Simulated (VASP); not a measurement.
A run of VASP 6.6.1:

File POSCAR:

```
PbSO
1.0
    3.6008606209      0.0000000000      0.0000000000
   -1.8004303105      3.1808055087      0.0000000000
    0.0000000000      0.0000000000     29.3658943288
Pb O S
1 1 1
Direct
   -0.0010608820     -0.0021217641      0.3137564426
    0.3351814318      0.6703628637      0.3453498416
    0.6658794502      0.3317589004      0.2603276583
```

Contents of INCAR.step1:

```
  ALGO = Normal
  DIPOL = 0.5 0.5 0.306
  EDIFF = 1E-5
  ENCUT = 520
  GGA = PE
  IDIPOL = 3
  ISIF = 2
  ISMEAR = 0
  KPAR = 4
  LASPH = T
  LCHARG = F
  LDIPOL = T
  LREAL = F
  LWAVE = T
  NBANDS = 20
  NELM = 60
  PREC = Accurate
  SIGMA = 0.01
```

File INCAR.step2:

```
  ALGO = Normal
  DIPOL = 0.5 0.5 0.306
  EDIFF = 1E-6
  ENCUT = 520
  GGA = PE
  HFSCREEN = 0.2079
  IDIPOL = 3
  ISIF = 2
  ISMEAR = 0
  ISTART = 1
  KPAR = 4
  LASPH = T
  LCHARG = F
  LDIPOL = T
  LHFCALC = T
  LREAL = F
  LWAVE = F
  NBANDS = 20
  NELM = 60
  PREC = Accurate
  PRECFOCK = Normal
  SIGMA = 0.01
```

File KPOINTS:

```
k-points
0
Gamma
  6 6 1
```

Potentials or basis: VASP PAW PBE potentials, release 64 (Pb_d, O, S).

Command:

```console
$ cat potpaw_PBE.64/Pb_d/POTCAR potpaw_PBE.64/O/POTCAR potpaw_PBE.64/S/POTCAR > POTCAR
$ cp INCAR.step1 INCAR
$ mpirun -np 4 vasp_std > vasp.out
$ cp INCAR.step2 INCAR
$ mpirun -np 4 vasp_std > vasp.out
```

Hardware: 4 MPI ranks on Intel(R) Xeon(R) Platinum 8259CL CPU @ 2.50GHz (Skylake/Cascade Lake), with other jobs on the host.

Problem. How long does it take, and how much memory?

Solution. Run time: 23 min on 4 MPI ranks on Intel(R) Xeon(R) Platinum 8259CL CPU @ 2.50GHz (Skylake/Cascade Lake) (shared host), peak memory 0.69 GiB a rank. Counts: k points 13.
